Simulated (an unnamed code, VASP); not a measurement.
# Two plane-wave programs on InOs

The input INCAR:

```
  ALGO = Normal
  EDIFF = 1E-6
  EDIFFG = -0.04
  ENCUT = 600
  GGA = PE
  IBRION = 2
  ISIF = 3
  ISMEAR = 0
  LASPH = True
  LCHARG = False
  LREAL = False
  LWAVE = False
  NELM = 80
  NSW = 90
  PREC = Accurate
  SIGMA = 0.1
```

Contents of KPOINTS:

```
k-points
0
Gamma
  6 6 6
```

Contents of POSCAR:

```
InOs
1.0
    1.8457124200      1.0656225600      3.3746821700
   -1.8457124200      1.0656225600      3.3746821700
    0.0000000000     -2.1312451200      3.3746821700
In Os
1 1
Direct
    0.7709015900      0.7709015900      0.7709015900
    0.2291004100      0.2291004100      0.2291004100
```

Input for the unnamed code:

```yaml
crystal:
  lattice:
    - [1.84571242, 1.06562256, 3.37468217]
    - [-1.84571242, 1.06562256, 3.37468217]
    - [0.0, -2.13124512, 3.37468217]
  atoms:
    - { symbol: In, position: [0.77090159, 0.77090159, 0.77090159] }
    - { symbol: Os, position: [0.22910041, 0.22910041, 0.22910041] }
basis:
  ecutwfc: 420
kpoints:
  mp_grid: { grid: [6, 6, 6] }
hamiltonian:
  xc: pbe
scf:
  occupations: { method: gaussian, width: 0.1 }
  lower_state_search: "off"
output:
  forces: true
  stress: true
  eigenvalues: true
relax:
  adjacent_minimum: "off"
  f_tol: 0.04
  max_steps: 70
  cell: { stress_tol: 0.4 }
```

Change from the starting cell: species swapped into the SbAs type (R3m, No. 160).

Alike in both runs: task relaxation of cell and atoms; functional PBE; k mesh 6 × 6 × 6; occupations gaussian, width 0.1 eV; no spin polarisation.

|  | VASP | unnamed code |
| --- | --- | --- |
| version | VASP 6.6.1 | unnamed code |
| potentials or method | VASP PAW PBE potentials, release 64 (In_d, Os), cutoff 600 eV | scalar-relativistic, plane waves, PAW |
| valence electrons in the cell | 21 | 29 |

|  | VASP | unnamed code | unnamed code less VASP |
| --- | --- | --- | --- |
| gap on the k mesh at the Fermi level, each at its own relaxed structure (eV) | none | none | - |
| relaxed volume (Å³/atom) | 17.37 | 17.38 | +0.005 |
| relaxed length of the cell vector where the two differ most (Å) | 4.775 | 4.792 | +0.0168 |

A gap of «none» marks a metal or a gap that the smearing closes. VASP's potentials hold 21 valence electrons a cell and the unnamed code's 29, so a difference there can come from the potentials and not from the codes.

Spin-orbit coupling is off throughout.

Run times:

|  | unnamed code | VASP |
| --- | --- | --- |
| wall time | 21 s | not given |
| run on | 1 thread | 1 core |
| processor | Intel Xeon Platinum 8488C (Sapphire Rapids) | Intel Xeon 6975P-C (Granite Rapids) |
| launch command | `dft run input.yaml --threads 1 --pin off --max-ram 2560MiB --backend cpu --events-out ev --progress --plain --runs-dir out` | `mpirun -np 1 vasp_std > vasp.out` |

Each time is that of a single run on a host shared with other jobs, which can slow it. The unnamed code's time covers its whole relaxation, of 14 steps. The unnamed code was a development build.
